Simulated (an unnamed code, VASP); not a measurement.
## LaO4: VASP beside the unnamed code

```
La O
1.0
     2.31419    1.33610    3.96990
    -2.31419    1.33610    3.96990
     0.00000   -2.67220    3.96990
La O
1 4
Direct
  0.00000 0.00000 0.00000
  0.00000 0.00000 0.50000
  0.50000 0.00000 0.00000
  0.00000 0.50000 0.00000
  0.50000 0.50000 0.50000
```

Alike in both runs: functional PBE; k mesh 6 × 6 × 6; occupations gaussian, width 0.1 eV; no spin polarisation.

The unnamed code relaxed the structure, and its values are those at the end. VASP's run is a single point on that final structure, the one shown.

|  | VASP | unnamed code |
| --- | --- | --- |
| version | VASP 6.6.1 | unnamed code |
| potentials or method | VASP PAW PBE potentials, release 64 (La, O) | scalar-relativistic, plane waves, PAW |
| plane-wave cutoff (eV) | 520 | 420 |
| valence electrons in the cell | 35 | 35 |

The unnamed code gave:

| Quantity | Value |
| --- | --- |
| gap on the k mesh at the Fermi level (eV) | none |
| pressure (GPa) | 0.0 |

**Question.** Which values does VASP return?

**Answer.** gap on the k mesh at the Fermi level (eV): none; pressure (GPa): -0.3.

A gap of «none» marks a metal or a gap that the smearing closes.

Neither program's run includes spin-orbit coupling.

How long it took:

|  | VASP | unnamed code |
| --- | --- | --- |
| wall time | not given | 43 s |
| run on | 1 core | 1 thread |
| processor | Intel Xeon Platinum 8259CL (Skylake/Cascade Lake) | AMD EPYC 7R43 (Zen 3) |
| launch command | `mpirun -np 1 vasp_std > vasp.out` | `dft run input.yaml --threads 1 --pin off --max-ram 2560MiB --backend cpu --events-out ev --progress --plain --runs-dir out` |

Each run was timed once on a shared host, so it is rough. The unnamed code's time covers its whole relaxation, of 10 steps. The unnamed code was a development build.
